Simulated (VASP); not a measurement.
Write the native input for VASP 6.6.1 that does the following.

```
Task                   : single point
Functional             : PBE
Potentials or basis    : VASP PAW PBE potentials, release 64 (Ba_sv, Al, B_h)
Cutoff                 : 1230 eV
k mesh                 : 15 × 15 × 4
Occupations            : gaussian, width 0.1 eV
Spin                   : no spin polarisation
Dipole correction      : no
Further INCAR settings : ALGO = Normal; EDIFF = 1e-06; NBANDS = 23
```

The structure of BaAl2B4 lies in POSCAR:

```
BaAl2B4
1.0
    3.1811114616      0.0000000000      0.0000000000
   -1.5905557308      2.7549233380      0.0000000000
    0.0000000000      0.0000000000     10.3028821218
Ba Al B
1 2 4
Direct
    0.0000000000      0.0000000000      0.0000000000
    0.0000000000      0.0000000000      0.6248637370
    0.0000000000      0.0000000000      0.3751362630
    0.3333333333      0.6666666667      0.7589203758
    0.6666666667      0.3333333333      0.7589203758
    0.6666666667      0.3333333333      0.2410796242
    0.3333333333      0.6666666667      0.2410796242
```

The cell was generated, and may not be a known phase.

One way to write it, as run:

INCAR

```
SYSTEM = BaAl2B4
ALGO = Normal
EDIFF = 1E-6
ENCUT = 1230
GGA = PE
GGA_COMPAT = .False.
ISIF = 2
ISMEAR = 0
LASPH = .True.
LCHARG = .True.
LELF = .True.
LREAL = .False.
LVHAR = .True.
LWAVE = .False.
NBANDS = 23
NELM = 120
PREC = Accurate
SIGMA = 0.1
```

KPOINTS

```
k-points
0
Gamma
  15 15 4
  0 0 0
```

Potentials or basis: VASP PAW PBE potentials, release 64 (Ba_sv, Al, B_h).

Launch:

```console
$ cat potpaw_PBE.64/Ba_sv/POTCAR potpaw_PBE.64/Al/POTCAR potpaw_PBE.64/B_h/POTCAR > POTCAR
$ mpirun -np 1 vasp_std > vasp.out
```

Results of the run:

```
Pressure               : 1.4 GPa
Largest force          : 0.076 eV/Å
Band gap on the k mesh : zero (bands 14 and 15 overlap by 3.06 eV)
```

Caveat: spin-orbit coupling is left out, which moves the levels of the heavy elements.

It took 7.6 min on 1 thread of Intel(R) Xeon(R) Platinum 8259CL CPU @ 2.50GHz (Skylake/Cascade Lake), with other jobs on the host, peak memory 0.81 GiB.
